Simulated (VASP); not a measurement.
Wanted: the native input for a VASP 6.6.1 run.

* Task: single point
* Functional: PBE
* Dispersion: D3(BJ)
* Potentials or basis: VASP PAW PBE potentials, release 64 (Si, O)
* Cutoff: 520 eV
* k mesh: 4 × 4 × 1
* Occupations: gaussian, width 0.03 eV
* Spin: no spin polarisation
* Dipole correction: yes
* Further INCAR settings: ALGO = Normal; EDIFF = 1e-06; NBANDS = 82; NELMDL = -8

The structure of SiO2 lies in POSCAR:

```
SiO2
1.0
    4.2055969153      0.0000000000      0.0000000000
    0.0000000000      4.2055969153      0.0000000000
    0.0000000000      0.0000000000     23.3797859603
Si O
8 16
Direct
    0.0000000000      0.0000000000      0.3089576391
    0.5000000000      0.5000000000      0.3479941026
    0.0000000000      0.0000000000      0.4175778001
    0.5000000000      0.5000000000      0.4685332343
    0.0000000000      0.0000000000      0.5314667706
    0.5000000000      0.5000000000      0.5824222042
    0.0000000000      0.0000000000      0.6520059107
    0.5000000000      0.5000000000      0.6910423667
    0.7262435486      0.7262435486      0.2931955877
    0.2737564514      0.2737564514      0.2931955877
    0.7962114232      0.2037885768      0.3581033288
    0.2037885768      0.7962114232      0.3581033288
    0.6962710144      0.6962710144      0.4124142317
    0.3037289856      0.3037289856      0.4124142317
    0.8052329367      0.1947670633      0.4724234915
    0.1947670633      0.8052329367      0.4724234915
    0.6947670555      0.6947670555      0.5275764981
    0.3052329445      0.3052329445      0.5275764981
    0.8037289412      0.1962710588      0.5875857590
    0.1962710588      0.8037289412      0.5875857590
    0.7037885695      0.7037885695      0.6418966605
    0.2962114305      0.2962114305      0.6418966605
    0.7737564958      0.2262435042      0.7068044285
    0.2262435042      0.7737564958      0.7068044285
```

One way to write it, as run:

INCAR

```
ALGO = Normal
DIPOL = 0.5 0.5 0.500
EDIFF = 1E-6
ENCUT = 520
GGA = PE
GGA_COMPAT = False
IDIPOL = 3
ISIF = 2
ISMEAR = 0
IVDW = 12
LASPH = True
LCHARG = False
LDIPOL = True
LREAL = False
LWAVE = False
NBANDS = 82
NELM = 120
NELMDL = -8
PREC = Accurate
SIGMA = 0.03
```

KPOINTS

```
k-points
0
Gamma
  4 4 1
```

Potentials or basis: VASP PAW PBE potentials, release 64 (Si, O).

Launch:

```console
$ cat potpaw_PBE.64/Si/POTCAR potpaw_PBE.64/O/POTCAR > POTCAR
$ mpirun -np 1 vasp_std > vasp.out
```

It gave:

| Quantity | Value |
| --- | --- |
| Largest force | 0.052 eV/Å |
| Band gap on the k mesh | 2.54 eV |
| Dispersion energy per atom | -0.191 eV |

Run time: 10 min on 1 thread of Oxide Virtual Turin-like Processor, with other jobs on the host, peak memory 0.47 GiB.
